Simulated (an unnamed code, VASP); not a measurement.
## SnS2: VASP beside the unnamed code

```xyz
3
Lattice="3.6608 0.0000 0.0000 -1.8304 3.1703 0.0000 0.0000 0.0000 5.9618" Properties=species:S:1:pos:R:3 pbc="T T T"
Sn    0.0000    0.0000    0.0000
S     0.0000    2.1135    1.4642
S     1.8304    1.0568    4.4976
```

Alike in both runs: task single point; functional HSE06; k mesh 6 × 6 × 4; no spin polarisation.

|  | VASP | unnamed code |
| --- | --- | --- |
| version | VASP 6.6.1 | unnamed code |
| potentials or method | VASP PAW PBE potentials, release 64 (Sn_d, S) | plane waves, PAW |
| plane-wave cutoff (eV) | 400 | 420 |
| occupations | gaussian, width 0.01 eV | fixed |
| valence electrons in the cell | 26 | 26 |

|  | VASP | unnamed code | unnamed code less VASP |
| --- | --- | --- | --- |
| gap on the k mesh at the Fermi level (eV) | 2.40 | 2.39 | -0.009 |
| pressure (GPa) | -0.3 | -0.1 | +0.19 |
| rms of the force components (eV/Å) | 0.128 | 0.123 | -0.0051 |

Atom by atom the forces differ by 0.005 eV/Å (rms over components). The unnamed code's warnings: stress exchange threshold loose, stress scf threshold loose.

How long it took:

- unnamed code: 103 s of wall time on 2 threads of an Arm Neoverse V1, started by `dft run input.yaml --threads 2 --pin off --max-ram 2211MiB --backend cpu --events-out ev --progress --plain --runs-dir out`.

Each time is that of a single run on a shared host, so it is rough. A time includes anything else that the run computed. The unnamed code was a development build. These times show the scale of the cost.
